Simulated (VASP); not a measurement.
# PbCl2 (Pb(Cl)2) in VASP: further runs

Runs on PbCl2 (Pb(Cl)2). Level: PBE. Tasks: single point.

Program: VASP 6.6.1. These are calculated values, not measurements. Logs are shortened: lines on timing, memory, paths and dates and some standing lists are left out, and cuts for length are marked.

## Step 1: The cell of the first run

The cell holds a molecule in a box, 3 atoms: a = 12.790 Å, b = 9.000 Å, c = 10.600 Å, α = 90.00°, β = 90.00°, γ = 90.00°.

## Step 2: Single point, PBE

INCAR reads:

```
SYSTEM = PbCl2
PREC = Accurate ; ENCUT = 520
EDIFF = 1E-6 ; ISMEAR = 0
SIGMA = 0.01 ; LREAL = .False.
LASPH = .True. ; NELM = 80
ALGO = Normal ; ISIF = 2
LWAVE = .False. ; LCHARG = .False.
GGA = PE ; NBANDS = 21
```

KPOINTS reads:

```
regular mesh
0
Gamma
  1 1 1
  0 0 0
```

POSCAR reads:

```
PbCl2
1.0
   12.7900000000      0.0000000000      0.0000000000
    0.0000000000      9.0000000000      0.0000000000
    0.0000000000      0.0000000000     10.6000000000
Pb Cl
1 2
Direct
    0.5000899100      0.5000000000      0.4245283000
    0.6483432400      0.5000000000      0.5757698100
    0.3518373700      0.5000000000      0.5757698100
```

Potentials or basis: VASP PAW PBE potentials, release 64 (Pb_d, Cl).

Run with:

```sh
$ cat potpaw_PBE.64/Pb_d/POTCAR potpaw_PBE.64/Cl/POTCAR > POTCAR
$ mpirun -np 1 vasp_gam > vasp.out
```

OUTCAR:

```text
SYSTEM = PbCl2
   PREC = Accurate
   ENCUT = 520
   EDIFF = 1E-6
   ISMEAR = 0
   LREAL = .False.
   LASPH = .True.
   NELM = 80
   ISIF = 2
   GGA = PE

 ion  position               nearest neighbor table
   1  0.500  0.500  0.425-   3 2.48   2 2.48
   2  0.648  0.500  0.576-   1 2.48
   3  0.352  0.500  0.576-   1 2.48

  LATTYP: Found a simple orthorhombic cell.
 ALAT       =     9.0000000000
 B/A-ratio  =     1.1777777778
 C/A-ratio  =     1.4211111111

  Lattice vectors:

 A1 = (   0.0000000000,   9.0000000000,   0.0000000000)
 A2 = (   0.0000000000,   0.0000000000,  10.6000000000)
 A3 = (  12.7900000000,   0.0000000000,   0.0000000000)

Analysis of symmetry for initial positions (statically):
=====================================================================
 Subroutine PRICEL returns:
 Original cell was already a primitive cell.

 Routine SETGRP: Setting up the symmetry group for a
 simple orthorhombic supercell.

 Subroutine GETGRP returns: Found  4 space group operations
 (whereof  2 operations were pure point group operations)
 out of a pool of  8 trial point group operations.

The static configuration has the point symmetry C_1h.
 The point group associated with its full space group is C_2v.

Analysis of symmetry for dynamics (positions and initial velocities):
=====================================================================
 Subroutine PRICEL returns:
 Original cell was already a primitive cell.

 Routine SETGRP: Setting up the symmetry group for a
 simple orthorhombic supercell.

 Subroutine GETGRP returns: Found  4 space group operations
 (whereof  2 operations were pure point group operations)
 out of a pool of  8 trial point group operations.

The dynamic configuration has the point symmetry C_1h.
 The point group associated with its full space group is C_2v.

 Subroutine INISYM returns: Found  4 space group operations
 (whereof  2 operations are pure point group operations),
 and found     1 'primitive' translations

----------------------------------------------------------------------------------------

                                     Primitive cell

  volume of cell :    1220.1660

  direct lattice vectors                    reciprocal lattice vectors
    12.790000000  0.000000000  0.000000000     0.078186083  0.000000000  0.000000000
     0.000000000  9.000000000  0.000000000     0.000000000  0.111111111  0.000000000
     0.000000000  0.000000000 10.600000000     0.000000000  0.000000000  0.094339623

  length of vectors
    12.790000000  9.000000000 10.600000000     0.078186083  0.111111111  0.094339623

  position of ions in fractional coordinates (direct lattice)
     0.500089910  0.500000000  0.424528300
     0.648343240  0.500000000  0.575769810
     0.351837370  0.500000000  0.575769810

  ion indices of the primitive-cell ions
   primitive index   ion index
                 1           1
                 2           2
                 3           3

----------------------------------------------------------------------------------------

 KPOINTS: regular mesh

Automatic generation of k-mesh.
 Grid dimensions read from file:
 generate k-points for:    1    1    1

 Generating k-lattice:

  Cartesian coordinates                     Fractional coordinates (reciprocal lattice)
     0.078186083  0.000000000  0.000000000     1.000000000  0.000000000  0.000000000
     0.000000000  0.111111111  0.000000000     0.000000000  1.000000000  0.000000000
     0.000000000  0.000000000  0.094339623     0.000000000  0.000000000  1.000000000

  Length of vectors
     0.078186083  0.111111111  0.094339623

  Shift w.r.t. Gamma in fractional coordinates (k-lattice)
     0.000000000  0.000000000  0.000000000

 Subroutine IBZKPT returns following result:
 ===========================================

 Found      1 irreducible k-points:

 Following reciprocal coordinates:
            Coordinates               Weight
  0.000000  0.000000  0.000000      1.000000
   k-points           NKPTS =      1   k-points in BZ     NKDIM =      1   number of bands    NBANDS=     21
   number of dos      NEDOS =    301   number of ions     NIONS =      3
   total plane-waves  NPLWV = 537600
   dimension x,y,z NGX =    96 NGY =   70 NGZ =   80
   dimension x,y,z NGXF=   192 NGYF=  140 NGZF=  160
   ions per type =               1   2
   NGX,Y,Z   is equivalent  to a cutoff of  12.48, 12.93, 12.55 a.u.
   NGXF,Y,Z  is equivalent  to a cutoff of  24.96, 25.86, 25.09 a.u.
 SYSTEM =  PbCl2
   PREC   = accura    normal or accurate (medium, high low for compatibility)
   ISTART =      0    job   : 0-new  1-cont  2-samecut
   ICHARG =      2    charge: 1-file 2-atom 10-const
   ISPIN  =      1    spin polarized calculation?
   LNONCOLLINEAR =      F non collinear calculations
   LSORBIT =      F    spin-orbit coupling
   LASPH  =      T    aspherical Exc in radial PAW
   ENCUT  =  520.0 eV  38.22 Ry    6.18 a.u.  23.78 16.73 19.71*2*pi/ulx,y,z
   NELM   =     80;   NELMIN=  2; NELMDL= -5     # of ELM steps
   EDIFF  = 0.1E-05   stopping-criterion for ELM
   LREAL  =      F    real-space projection
   EDIFFG = 0.1E-04   stopping-criterion for IOM
   NSW    =      0    number of steps for IOM
   IBRION =     -1    ionic relax: 0-MD 1-quasi-New 2-CG
   NFREE  =      0    steps in history (QN), initial steepest desc. (CG)
   ISIF   =      2    stress and relaxation
   ISYM   =      2    0-nonsym 1-usesym 2-fastsym
   POTIM  = 0.5000    time-step for ionic-motion
   TEBEG  =    0.0;   TEEND  =   0.0 temperature during run
   PSTRESS=    0.0 pullay stress
   NELECT =      28.0000    total number of electrons
   NUPDOWN=      -1.0000    fix difference up-down
   EMIN   =  10.00;   EMAX   =-10.00  energy-range for DOS
   EFERMI =   0.00;   METHOD = LEGACY
   ISMEAR =     0;   SIGMA  =   0.01  broadening in eV -4-tet -1-fermi 0-gaus
   EFERMI_NEDOS =   21; number of points for ismear=-14 and -15
   IALGO  =     38    algorithm
   IMIX   =      4    mixing-type and parameters
     AMIX     =   0.40;   BMIX     =  1.00
     AMIX_MAG =   1.60;   BMIX_MAG =  1.00
  volume/ion in A,a.u.               =     406.72      2744.70
  Fermi-wavevector in a.u.,A,eV,Ry     =   0.465216  0.879131  2.944652  0.216426
  Thomas-Fermi vector in A             =   1.454391
   LORBIT       =      0    0 simple, 1 ext, 2 COOP (PROOUT), +10 PAW based schemes
   GGA     = PE    functional components
   LHFCALC =     F    Hartree Fock is set to
   AEXX    =    0.0000 exact exchange contribution
   IVDW    =     0    specifies the selected vdW correction
   LEPSILON=     F    determine dielectric tensor
   LRPA    =     F    only Hartree local field effects (RPA)
 non-spin polarized calculation
 Gauss-broadening in eV      SIGMA  =   0.01
  energy-cutoff  :      520.00
  volume of cell :     1220.17
 maximum number of plane-waves:     16385
 NGX is ok and might be reduce to    96
   NGX = 47   NGY = 33   NGZ = 39

 number of electron      28.0000004 magnetization

 Free energy of the ion-electron system (eV)
  ---------------------------------------------------
  ext. energy  EPLUGINS =         0.00000000
  ---------------------------------------------------
  free energy    TOTEN  =        -9.43562834 eV

  energy without entropy =       -9.43562834  energy(sigma->0) =       -9.43562834

 E-fermi :  -6.4697     XC(G=0):  -1.2689

 val. band max:       -6.5315450149   @ k =   0.0000   0.0000   0.0000
 cond. band min:      -3.2735216980   @ k =   0.0000   0.0000   0.0000
 fundamental gap:      3.2580233169
 Fermi energy:        -6.4696893732

 k-point     1 :       0.0000    0.0000    0.0000
  band No.  band energies     occupation
      1     -22.0513      2.00000
      2     -21.9698      2.00000
      3     -21.8825      2.00000
      4     -21.8813      2.00000
      5     -21.6881      2.00000
      6     -19.1537      2.00000
[... 13 lines left out ...]
     20       1.1727      0.00000
     21       1.2193      0.00000

------------------------ aborting loop because EDIFF is reached ----------------------------------------

  FORCE on cell =-STRESS in cart. coord.  units (eV):
  Direction    XX          YY          ZZ          XY          YZ          ZX
  --------------------------------------------------------------------------------------
  -------------------------------------------------------------------------------------
  Total        0.0198857      0.0201365     -0.0990149      0.0000000      0.0000000      0.0000000
  in kB        0.0261115      0.0264408     -0.1300147      0.0000000      0.0000000      0.0000000
  external PRESSURE =      -0.0258208 kB  Pullay stress =       0.0000000 kB

 VOLUME and BASIS-vectors are now :
 -----------------------------------------------------------------------------
  energy-cutoff  :      520.00
  volume of cell :     1220.17
      direct lattice vectors                 reciprocal lattice vectors
    12.790000000  0.000000000  0.000000000     0.078186083  0.000000000  0.000000000
     0.000000000  9.000000000  0.000000000     0.000000000  0.111111111  0.000000000
     0.000000000  0.000000000 10.600000000     0.000000000  0.000000000  0.094339623

 POSITION                                       TOTAL-FORCE (eV/Angst)
 -----------------------------------------------------------------------------------
      6.39615      4.50000      4.50000         0.000000      0.000000     -0.016408
      8.29231      4.50000      6.10316         0.012778      0.000000      0.008204
      4.50000      4.50000      6.10316        -0.012778      0.000000      0.008204
 -----------------------------------------------------------------------------------
    total drift:                               -0.010092      0.000000      0.000505

  FREE ENERGIE OF THE ION-ELECTRON SYSTEM (eV)
  ---------------------------------------------------
  free  energy   TOTEN  =        -9.4356283397 eV

  energy  without entropy=       -9.4356283397  energy(sigma->0) =       -9.43562834
```

It took 100 s on 1 thread of AMD EPYC 7R13 (Zen 3), shared host; peak memory 0.88 GiB.

Results:

| Property | Result |
| --- | --- |
| Free energy | -9.4356 eV |
| Largest force | 0.016 eV/Å |
| Gap between the frontier levels | 3.26 eV |

Forces in eV/Å, atoms in the order of the input:
```
Pb   0.000  0.000 -0.016
Cl   0.013  0.000  0.008
Cl  -0.013  0.000  0.008
```

Levels at points of the mesh, in eV from the valence-band top:
| k point | band 10 | band 11 | band 12 | band 13 | band 14 | band 15 | band 16 | band 17 | band 18 | band 19 |
| --- | --- | --- | --- | --- | --- | --- | --- | --- | --- | --- |
| (0.00, 0.00, 0.00) | -0.82 | -0.66 | -0.28 | -0.06 | 0.00 | 3.26 | 5.13 | 5.36 | 6.33 | 7.41 |

Caveat: spin-orbit coupling is left out, which moves the levels of the heavy elements.

## Step 3: Single point, PBE, non-collinear spin, zero start, spin-orbit coupling

INCAR reads:

```
SYSTEM = PbCl2
PREC = Accurate
ENCUT = 520
EDIFF = 1E-6
ISMEAR = 0
SIGMA = 0.01
LREAL = .FALSE.
LASPH = .TRUE.
NELM = 150
ALGO = Normal
ISIF = 2
LWAVE = .FALSE.
LCHARG = .FALSE.
LNONCOLLINEAR = .TRUE.
MAGMOM = 0 0 0 0 0 0 0 0 0
LORBIT = 11
LSORBIT = .TRUE.
GGA_COMPAT = .FALSE.
LORBMOM = .TRUE.
GGA = PE
NBANDS = 41
```

KPOINTS reads:

```
Automatic mesh
0
G
  1 1 1
  0 0 0
```

POSCAR is that of step 2.

Potentials or basis: VASP PAW PBE potentials, release 64 (Pb_d, Cl).

Run with:

```sh
$ cat potpaw_PBE.64/Pb_d/POTCAR potpaw_PBE.64/Cl/POTCAR > POTCAR
$ mpirun -np 1 vasp_ncl > vasp.out
```

It took 10 min on 1 thread of AMD EPYC 7R13 (Zen 3), shared host; peak memory 2.7 GiB.

It converged, with:

| Item | Value |
| --- | --- |
| Free energy | -9.8566 eV |
| Largest force | 0.017 eV/Å |
| Net moment | 0.00 μB per cell |
| Valence electrons inside the program's atomic spheres | Pb 11.87; Cl 5.09 |

Forces on the atoms (eV/Å):
```
Pb   0.000  0.000  0.017
Cl  -0.015  0.000 -0.009
Cl   0.015  0.000 -0.009
```

Moments on the atoms (μB; x, y, z):
```
Pb  0.00 0.00 0.00
Cl  0.00 0.00 0.00
Cl  0.00 0.00 0.00
```
